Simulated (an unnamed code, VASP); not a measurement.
# One calculation of SiTeS, two programs

```
CELL_PARAMETERS angstrom
4.10383 0.00000 0.00000
0.00000 4.10383 0.00000
0.00000 0.00000 4.80094
ATOMIC_POSITIONS crystal
Si 0.00000 0.00000 0.00000
Te 0.00000 0.00000 0.50000
S 0.50000 0.50000 0.00000
```

Alike in both runs: task single point; functional PBE; k mesh 4 × 4 × 4; occupations gaussian, width 0.1 eV; no spin polarisation.

|  | VASP | unnamed code |
| --- | --- | --- |
| version | VASP 6.6.1 | unnamed code |
| potentials or method | VASP PAW PBE potentials, release 64 (Si, Te, S) | scalar-relativistic, plane waves, PAW |
| plane-wave cutoff (eV) | 520 | 420 |
| valence electrons in the cell | 16 | 26 |

VASP gave:

```
gap on the k mesh at the Fermi level (eV)                     : none
pressure (GPa)                                                : 0.2
traceless stress, the component that is largest in VASP (GPa) : 20.39
```

Task: Which values does the unnamed code return?

Result: gap on the k mesh at the Fermi level (eV): none; pressure (GPa): 0.2; traceless stress, the component that is largest in VASP (GPa): 20.23.

A gap of «none» marks a metal or a gap that the smearing closes. VASP's potentials hold 16 valence electrons a cell and the unnamed code's 26, so a difference there can come from the potentials and not from the codes.

The k mesh is coarse, so the values compare programs but aren't converged. Spin-orbit coupling is off throughout.

Time and hardware:

- unnamed code: 3.9 s of wall time on 1 thread of an Intel Xeon at 2.5 GHz (Skylake/Cascade Lake), started by `dft run input.yaml --threads 1 --pin off --max-ram 2560MiB --backend cpu --events-out ev --progress --plain --runs-dir out`.

Each run was timed once on a shared host, so it is rough. A time includes anything else that the run computed. The unnamed code was a development build.
